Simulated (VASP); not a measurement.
Here is a VASP 6.6.1 calculation.

Contents of INCAR:

```
PREC     = Accurate       # precision mode
ENCUT    = 500            # plane-wave cutoff, eV
EDIFF    = 1E-6           # SCF threshold, eV
ISMEAR   = 0              # smearing method
SIGMA    = 0.2            # smearing width, eV
LREAL    = F              # projectors in reciprocal space
LASPH    = T              # aspherical terms in the spheres
NELM     = 120            # most SCF steps
ALGO     = Normal         # electronic algorithm
ISIF     = 2              # what is computed and relaxed
LWAVE    = F              # write WAVECAR
LCHARG   = F              # write CHGCAR
GGA      = PE             # functional
NBANDS   = 20             # bands
GGA_COMPAT= F
```

Contents of KPOINTS:

```
regular mesh
0
Gamma
  5 5 4
```

The input POSCAR:

```
NaSr2
1.0
    4.8363447041      0.0000000000      0.0000000000
    0.0000000000      4.8363447041      0.0000000000
    0.0000000000      0.0000000000      6.8598747404
Na Sr
1 2
Direct
    0.5000000000      0.5000000000      0.5000000000
    0.5000000000      0.5000000000      0.0000000000
    0.0000000000      0.0000000000      0.5000000000
```

Potentials or basis: VASP PAW PBE potentials, release 64 (Na_pv, Sr_sv).

Launch:

```sh
$ cat potpaw_PBE.64/Na_pv/POTCAR potpaw_PBE.64/Sr_sv/POTCAR > POTCAR
$ mpirun -np 1 vasp_std > vasp.out
```

Problem. Estimate the band gap on the k mesh.

Solution. Zero (an odd number of electrons rules out a gap without spin polarisation).

Problem. What does it give for the pressure?

Solution. 0.4 GPa.

Run time: the PBE single point behind this (3 atoms in its input) needed 46 s (wall time) on one MPI rank of Intel Xeon 8481C. The host was shared with other jobs.
